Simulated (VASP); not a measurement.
## Ag: single point with PBEsol

The system is Ag, a slab with vacuum.

```
Ag
1.0
     2.86874    0.00000    0.00000
    -1.43437    2.48440    0.00000
     0.00000    0.00000   28.69564
Ag
6
Direct
  0.00000 0.00000 0.29621
  0.66667 0.33333 0.37769
  0.33333 0.66667 0.45916
  0.66667 0.33333 0.54028
  0.33333 0.66667 0.62123
  0.00000 0.00000 0.70186
```

* Program: VASP 6.6.1
* Task: single point
* Functional: PBEsol
* Potentials or basis: VASP PAW PBE potentials, release 64 (Ag)
* Cutoff: 400 eV
* k mesh: 12 × 12 × 1
* Occupations: gaussian, width 0.1 eV
* Spin: no spin polarisation
* Dipole correction: yes
* Further INCAR settings: ALGO = Normal; EDIFF = 1e-06; NBANDS = 42; NELMDL = -8

```yaml
Largest_force: 0.082 eV/Å
Band_gap_on_the_k_mesh: zero (bands 33 and 34 overlap by 6.37 eV)
```

Forces in eV/Å, atoms in the order of the input:
```
Ag   0.000  0.000  0.082
Ag   0.000  0.000 -0.024
Ag   0.000  0.000 -0.052
Ag   0.000  0.000  0.000
Ag   0.000  0.000 -0.001
Ag   0.000  0.000 -0.005
```

Levels at points of the mesh, in eV from the Fermi level:
```
           k point  band 30  band 31  band 32  band 33  band 34  band 35  band 36  band 37
(0.00, 0.00, 0.00)    -3.35    -3.09    -3.09    -3.01    -3.01    -2.41    -0.61     0.03
(0.50, 0.00, 0.00)    -2.71     0.00     0.18     0.82     1.27     1.46     1.58     4.25
```

Run time: 3 min on 1 thread of Intel(R) Xeon(R) Processor (Emerald Rapids) (shared host), peak memory 0.29 GiB.

Caveat: the PAW data sets were made with another functional, which shifts forces and pressure a little.
